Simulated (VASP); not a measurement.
Te, 3 atoms in the cell. It takes space group P3_121 (No. 152, trigonal). The conventional cell has a = 4.624 Å, b = 4.624 Å, c = 5.903 Å, α = 90.00°, β = 90.00°, γ = 120.00°. Te (site symmetry 2) has 6 Te at 2.83 to 3.62 Å within 3.7 Å. 

* Program: VASP 6.6.1
* Task: single point
* Functional: r2SCAN
* Potentials or basis: VASP PAW PBE potentials, release 64 (Te)
* Cutoff: 520 eV
* k mesh: 9 × 9 × 6
* Occupations: gaussian, width 0.01 eV
* Spin: no spin polarisation
* Dipole correction: no
* Further INCAR settings: ALGO = Normal; EDIFF = 1e-07; NBANDS = 16

Potentials or basis: VASP PAW PBE potentials, release 64 (Te).

Command:

```console
$ cat potpaw_PBE.64/Te/POTCAR > POTCAR
$ cp INCAR.step1 INCAR
$ mpirun -np 1 vasp_std > vasp.out
$ cp INCAR.step2 INCAR
$ mpirun -np 1 vasp_std > vasp.out
```

Hardware: 1 thread of Intel Xeon 8481C (shared host).

Q: Estimate the wall time of this run.

A: It took 5.1 min on 1 thread of Intel Xeon 8481C (shared host), peak memory 0.3 GiB. Counts: k points 62.
